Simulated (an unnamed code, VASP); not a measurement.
# One calculation of Cr, two programs

```xyz
1
Lattice="-1.4243 1.4243 1.4243 1.4243 -1.4243 1.4243 1.4243 1.4243 -1.4243" Properties=species:S:1:pos:R:3 pbc="T T T"
Cr    0.0000    0.0000    0.0000
```

Alike in both runs: task single point; functional PBE; k mesh 9 × 9 × 9; occupations fermi-dirac, width 0.1 eV; no spin polarisation.

|  | VASP | unnamed code |
| --- | --- | --- |
| version | VASP 6.6.1 | unnamed code |
| potentials or method | VASP PAW PBE potentials, release 64 (Cr_sv) | plane waves (420 eV) with PAW, scalar-relativistic |
| plane-wave cutoff (eV) | 700 | 420 |
| valence electrons in the cell | 14 | 14 |

|  | VASP | unnamed code | unnamed code less VASP |
| --- | --- | --- | --- |
| pressure (GPa) | -1.4 | -0.2 | +1.19 |

Cost of the runs:

|  | VASP | unnamed code |
| --- | --- | --- |
| wall time | not given | 0.69 s |
| run on | 1 core | 1 thread |
| processor | Intel Xeon Platinum 8259CL (Skylake/Cascade Lake) | Intel Xeon Platinum 8259CL (Skylake/Cascade Lake) |
| launch command | `mpirun -np 1 vasp_std > vasp.out` | `dft run input.yaml --threads 1 --pin off --max-ram 3584MiB --backend cpu --events-out ev --progress --plain --runs-dir out` |

Each time is that of a single run on a shared host, so it is rough. A run may also have computed things that aren't shown. The unnamed code was a development build.
